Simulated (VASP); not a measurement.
Set up this calculation in VASP 6.6.1, as the native input.

```
Task                   : single point
Functional             : PBE
Potentials or basis    : VASP PAW PBE potentials, release 64 (Ge_d)
Cutoff                 : 520 eV
k mesh                 : 10 × 10 × 15
Occupations            : fermi-dirac, width 0.1 eV
Spin                   : no spin polarisation
Dipole correction      : no
Further INCAR settings : ALGO = Normal; EDIFF = 1e-07; NBANDS = 28
```

The structure of Ge lies in POSCAR:

```
Ge
1.0
    4.8424266916      0.0000000000      0.0000000000
   -2.4212133458      4.1936645309      0.0000000000
    0.0000000000      0.0000000000      2.7486779244
Ge
3
Direct
    0.0000000000      1.0000000000      0.0000000000
    0.3333333333      0.6666666667      0.5000000000
    0.6666666667      0.3333333333      0.5000000000
```

This isn't the form of Ge at room conditions, which is diamond.

One way to write it, as run:

INCAR

```
SYSTEM = Ge
  ALGO = Normal
  EDIFF = 1E-7
  ENCUT = 520
  GGA = PE
  ISIF = 2
  ISMEAR = -1
  LASPH = .TRUE.
  LCHARG = .FALSE.
  LREAL = .FALSE.
  LWAVE = .FALSE.
  NBANDS = 28
  NELM = 60
  PREC = Accurate
  SIGMA = 0.1
```

KPOINTS

```
k-points
0
G
  10 10 15
  0 0 0
```

Potentials or basis: VASP PAW PBE potentials, release 64 (Ge_d).

Command:

```console
$ cat potpaw_PBE.64/Ge_d/POTCAR > POTCAR
$ mpirun -np 1 vasp_std > vasp.out
```

Results of the run:

* Pressure: 3.1 GPa
* Band gap on the k mesh: zero (bands 21 and 22 overlap by 5.20 eV)

Caveat: the cell stands under pressure.

Wall time 4.9 min on 1 thread of Oxide Virtual Turin-like Processor, on a shared host, peak memory 0.22 GiB.
